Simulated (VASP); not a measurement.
# H2Mg in VASP: relaxation of the atoms with LDA

Aim: the relaxation of the atoms of H2Mg with LDA.

Everything below comes from runs of VASP 6.6.1. Logs are shortened: lines on timing, memory, paths and dates and some standing lists are left out, and cuts for length are marked.

### Step 1. The cell of the first run

The cell holds a molecule in a box, 3 atoms: a = 12.000 Å, b = 12.300 Å, c = 12.600 Å, α = 90.00°, β = 90.00°, γ = 90.00°.

### Step 2. Relaxation of the atoms, LDA

INCAR reads:

```
SYSTEM = MgH2
PREC = Accurate
ENCUT = 520
EDIFF = 1E-7
ISMEAR = 0
SIGMA = 0.01
LREAL = .FALSE.
LASPH = .TRUE.
NELM = 120
ALGO = Normal
ISIF = 2
LWAVE = .FALSE.
LCHARG = .FALSE.
IBRION = 2
NSW = 80
EDIFFG = -0.01
GGA_COMPAT = .FALSE.
NELMIN = 4
NELMDL = -8
```

KPOINTS reads:

```
Automatic mesh
0
G
  1 1 1
  0 0 0
```

POSCAR reads:

```
MgH2
1.0
   12.0000000000      0.0000000000      0.0000000000
    0.0000000000     12.3000000000      0.0000000000
    0.0000000000      0.0000000000     12.6000000000
H Mg
2 1
Direct
    0.5000000000      0.4878048780      0.3412698413
    0.5000000000      0.4878048780      0.6111111111
    0.5000000000      0.4878048780      0.4761904762
```

Potentials or basis: VASP PAW LDA potentials, release 64 (H, Mg).

The run is started by

```
$ cat potpaw_LDA.64/H/POTCAR potpaw_LDA.64/Mg/POTCAR > POTCAR
$ mpirun -np 1 vasp_gam > vasp.out
```

OUTCAR:

```text
SYSTEM = MgH2
   PREC = Accurate
   ENCUT = 520
   EDIFF = 1E-7
   ISMEAR = 0
   LREAL = .FALSE.
   LASPH = .TRUE.
   NELM = 120
   ISIF = 2
   IBRION = 2
   NSW = 80
   EDIFFG = -0.01
   NELMIN = 4
   NELMDL = -8

 ion  position               nearest neighbor table
   1  0.500  0.488  0.341-   3 1.70
   2  0.500  0.488  0.611-   3 1.70
   3  0.500  0.488  0.476-   2 1.70   1 1.70

  LATTYP: Found a simple orthorhombic cell.
 ALAT       =    12.0000000000
 B/A-ratio  =     1.0250000000
 C/A-ratio  =     1.0500000000

  Lattice vectors:

 A1 = (  12.0000000000,   0.0000000000,   0.0000000000)
 A2 = (   0.0000000000,  12.3000000000,   0.0000000000)
 A3 = (   0.0000000000,   0.0000000000,  12.6000000000)

Analysis of symmetry for initial positions (statically):
=====================================================================
 Subroutine PRICEL returns:
 Original cell was already a primitive cell.

 Routine SETGRP: Setting up the symmetry group for a
 simple orthorhombic supercell.

 Subroutine GETGRP returns: Found  8 space group operations
 (whereof  2 operations were pure point group operations)
 out of a pool of  8 trial point group operations.

The static configuration has the point symmetry C_1h.
 The point group associated with its full space group is D_2h.

Analysis of symmetry for dynamics (positions and initial velocities):
=====================================================================
 Subroutine PRICEL returns:
 Original cell was already a primitive cell.

 Routine SETGRP: Setting up the symmetry group for a
 simple orthorhombic supercell.

 Subroutine GETGRP returns: Found  8 space group operations
 (whereof  2 operations were pure point group operations)
 out of a pool of  8 trial point group operations.

The dynamic configuration has the point symmetry C_1h.
 The point group associated with its full space group is D_2h.

 Subroutine INISYM returns: Found  8 space group operations
 (whereof  2 operations are pure point group operations),
 and found     1 'primitive' translations

----------------------------------------------------------------------------------------

                                     Primitive cell

  volume of cell :    1859.7600

  direct lattice vectors                    reciprocal lattice vectors
    12.000000000  0.000000000  0.000000000     0.083333333  0.000000000  0.000000000
     0.000000000 12.300000000  0.000000000     0.000000000  0.081300813  0.000000000
     0.000000000  0.000000000 12.600000000     0.000000000  0.000000000  0.079365079

  length of vectors
    12.000000000 12.300000000 12.600000000     0.083333333  0.081300813  0.079365079

  position of ions in fractional coordinates (direct lattice)
     0.500000000  0.487804878  0.341269841
     0.500000000  0.487804878  0.611111111
     0.500000000  0.487804878  0.476190476

  ion indices of the primitive-cell ions
   primitive index   ion index
                 1           1
                 2           2
                 3           3

----------------------------------------------------------------------------------------

 KPOINTS: Automatic mesh

Automatic generation of k-mesh.
 Grid dimensions read from file:
 generate k-points for:    1    1    1

 Generating k-lattice:

  Cartesian coordinates                     Fractional coordinates (reciprocal lattice)
     0.083333333  0.000000000  0.000000000     1.000000000  0.000000000  0.000000000
     0.000000000  0.081300813  0.000000000     0.000000000  1.000000000  0.000000000
     0.000000000  0.000000000  0.079365079     0.000000000  0.000000000  1.000000000

  Length of vectors
     0.083333333  0.081300813  0.079365079

  Shift w.r.t. Gamma in fractional coordinates (k-lattice)
     0.000000000  0.000000000  0.000000000

 Subroutine IBZKPT returns following result:
 ===========================================

 Found      1 irreducible k-points:

 Following reciprocal coordinates:
            Coordinates               Weight
  0.000000  0.000000  0.000000      1.000000
   k-points           NKPTS =      1   k-points in BZ     NKDIM =      1   number of bands    NBANDS=      6
   number of dos      NEDOS =    301   number of ions     NIONS =      3
   total plane-waves  NPLWV = 829440
   dimension x,y,z NGX =    90 NGY =   96 NGZ =   96
   dimension x,y,z NGXF=   180 NGYF=  192 NGZF=  192
   ions per type =               2   1
   NGX,Y,Z   is equivalent  to a cutoff of  12.47, 12.98, 12.67 a.u.
   NGXF,Y,Z  is equivalent  to a cutoff of  24.94, 25.95, 25.33 a.u.
 SYSTEM =  MgH2
   PREC   = accura    normal or accurate (medium, high low for compatibility)
   ISTART =      0    job   : 0-new  1-cont  2-samecut
   ICHARG =      2    charge: 1-file 2-atom 10-const
   ISPIN  =      1    spin polarized calculation?
   LNONCOLLINEAR =      F non collinear calculations
   LSORBIT =      F    spin-orbit coupling
   LASPH  =      T    aspherical Exc in radial PAW
   ENCUT  =  520.0 eV  38.22 Ry    6.18 a.u.  22.31 22.87 23.43*2*pi/ulx,y,z
   NELM   =    120;   NELMIN=  4; NELMDL= -8     # of ELM steps
   EDIFF  = 0.1E-06   stopping-criterion for ELM
   LREAL  =      F    real-space projection
   EDIFFG = -.1E-01   stopping-criterion for IOM
   NSW    =     80    number of steps for IOM
   IBRION =      2    ionic relax: 0-MD 1-quasi-New 2-CG
   NFREE  =      1    steps in history (QN), initial steepest desc. (CG)
   ISIF   =      2    stress and relaxation
   ISYM   =      2    0-nonsym 1-usesym 2-fastsym
   POTIM  = 0.5000    time-step for ionic-motion
   TEBEG  =    0.0;   TEEND  =   0.0 temperature during run
   PSTRESS=    0.0 pullay stress
   NELECT =       4.0000    total number of electrons
   NUPDOWN=      -1.0000    fix difference up-down
   EMIN   =  10.00;   EMAX   =-10.00  energy-range for DOS
   EFERMI =   0.00;   METHOD = LEGACY
   ISMEAR =     0;   SIGMA  =   0.01  broadening in eV -4-tet -1-fermi 0-gaus
   EFERMI_NEDOS =   21; number of points for ismear=-14 and -15
   IALGO  =     38    algorithm
   IMIX   =      4    mixing-type and parameters
     AMIX     =   0.40;   BMIX     =  1.00
     AMIX_MAG =   1.60;   BMIX_MAG =  1.00
  volume/ion in A,a.u.               =     619.92      4183.43
  Fermi-wavevector in a.u.,A,eV,Ry     =   0.211321  0.399339  0.607589  0.044657
  Thomas-Fermi vector in A             =   0.980224
   LORBIT       =      0    0 simple, 1 ext, 2 COOP (PROOUT), +10 PAW based schemes
   GGA     = CA    functional components
   LHFCALC =     F    Hartree Fock is set to
   AEXX    =    0.0000 exact exchange contribution
   IVDW    =     0    specifies the selected vdW correction
   LEPSILON=     F    determine dielectric tensor
   LRPA    =     F    only Hartree local field effects (RPA)
 conjugate gradient relaxation of ions
 non-spin polarized calculation
 Gauss-broadening in eV      SIGMA  =   0.01
  energy-cutoff  :      520.00
  volume of cell :     1859.76
 maximum number of plane-waves:     25042
 NGX is ok and might be reduce to    90

--------------------------------------- Ionic step        1  -------------------------------------------

 number of electron       3.9999999 magnetization

 Free energy of the ion-electron system (eV)
  ---------------------------------------------------
  ext. energy  EPLUGINS =         0.00000000
  ---------------------------------------------------
  free energy    TOTEN  =        -6.63046542 eV

  energy without entropy =       -6.63046542  energy(sigma->0) =       -6.63046542

------------------------ aborting loop because EDIFF is reached ----------------------------------------

  FORCE on cell =-STRESS in cart. coord.  units (eV):
  Direction    XX          YY          ZZ          XY          YZ          ZX
  --------------------------------------------------------------------------------------
  -------------------------------------------------------------------------------------
  Total       -0.0180980     -0.0185201      0.2483536      0.0000000      0.0000000      0.0000000
  in kB       -0.0155914     -0.0159550      0.2139559      0.0000000      0.0000000      0.0000000
  external PRESSURE =       0.0608031 kB  Pullay stress =       0.0000000 kB
[... 96 lines left out ...]
  energy  without entropy=       -6.6310926596  energy(sigma->0) =       -6.63109266

--------------------------------------- Ionic step        4  -------------------------------------------

 number of electron       3.9999999 magnetization

 Free energy of the ion-electron system (eV)
  ---------------------------------------------------
  ext. energy  EPLUGINS =         0.00000000
  ---------------------------------------------------
  free energy    TOTEN  =        -6.63110443 eV

  energy without entropy =       -6.63110443  energy(sigma->0) =       -6.63110443

 E-fermi :  -5.9114     XC(G=0):  -0.5366

 val. band max:       -5.9709501584   @ k =   0.0000   0.0000   0.0000
 cond. band min:      -1.2990327259   @ k =   0.0000   0.0000   0.0000
 fundamental gap:      4.6719174325
 Fermi energy:        -5.9114099057

 k-point     1 :       0.0000    0.0000    0.0000
  band No.  band energies     occupation
      1      -7.2976      2.00000
      2      -5.9710      2.00000
      3      -1.2990      0.00000
      4      -1.2971      0.00000
      5      -0.8700      0.00000
      6      -0.0951      0.00000

------------------------ aborting loop because EDIFF is reached ----------------------------------------

  FORCE on cell =-STRESS in cart. coord.  units (eV):
  Direction    XX          YY          ZZ          XY          YZ          ZX
  --------------------------------------------------------------------------------------
  -------------------------------------------------------------------------------------
  Total       -0.0177339     -0.0181620     -0.0140908     -0.0000000      0.0000000      0.0000000
  in kB       -0.0152777     -0.0156465     -0.0121392     -0.0000000      0.0000000      0.0000000
  external PRESSURE =      -0.0143545 kB  Pullay stress =       0.0000000 kB
[... 18 lines left out ...]
  FREE ENERGIE OF THE ION-ELECTRON SYSTEM (eV)
  ---------------------------------------------------
  free  energy   TOTEN  =        -6.6311044273 eV

  energy  without entropy=       -6.6311044273  energy(sigma->0) =       -6.63110443

 reached required accuracy - stopping structural energy minimisation
```

It took 94 s on 1 thread of Intel Xeon 8481C, shared host; peak memory 0.86 GiB.

What came out:

- Free energy: -6.6311 eV
- Energy gained by relaxing: 0.2 meV/atom
- Ionic steps: 4
- Gap between the frontier levels: 4.67 eV

The path:
```tsv
step	energy change (eV)	largest force (eV/Å)	pressure (GPa)
1	0.0000	0.0772	0.01
2	-0.0004	0.0424	0.00
3	-0.0006	0.0104	0.00
4	-0.0006	0.0001	0.00
```

Final structure:
```
H Mg
1.0
    12.00000    0.00000    0.00000
     0.00000   12.30000    0.00000
     0.00000    0.00000   12.60000
H Mg
2 1
Direct
  0.50000 0.48780 0.34061
  0.50000 0.48780 0.61177
  0.50000 0.48780 0.47619
```
